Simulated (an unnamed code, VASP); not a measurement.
## Two plane-wave programs on ZnCu2

```
Zn Cu
1.0
     2.63206   -0.01937    0.06198
    -1.33281    2.30971   -0.02129
     0.15095    0.02727    6.52128
Zn Cu
1 2
Direct
  0.95531 0.99798 0.03022
  0.36740 0.72768 0.67901
  0.65823 0.32599 0.33680
```

Alike in both runs: task single point; functional LDA; k mesh 9 × 8 × 3; no spin polarisation.

|  | VASP | unnamed code |
| --- | --- | --- |
| version | VASP 6.6.1 | unnamed code |
| potentials or method | VASP PAW LDA potentials, release 64 (Zn, Cu), cutoff 520 eV | plane waves, PAW |
| occupations | methfessel-paxton of order 1, width 0.1 eV | cold |
| valence electrons in the cell | 34 | 50 |

```csv
,VASP,unnamed code,unnamed code less VASP
pressure (GPa),-13.2,-14.0,-0.85
"traceless stress, the component that is largest in VASP (GPa)",-1.66,-1.73,-0.075
rms of the force components (eV/Å),0.400,0.389,-0.0109
```

LDA's correlation is that of Perdew and Zunger in VASP and of Perdew and Wang (1992) in the unnamed code. Atom by atom the forces differ by 0.011 eV/Å (rms over components). VASP's potentials hold 34 valence electrons a cell and the unnamed code's 50, so a difference there can come from the potentials and not from the codes. The unnamed code's warnings: stress scf threshold loose.

How long it took:

- unnamed code: 23 s of wall time on 1 thread of an Intel Xeon 6975P-C (Granite Rapids).

Each time is that of a single run on a shared host, so it is rough. A run may also have computed things that aren't shown. The unnamed code was a development build.
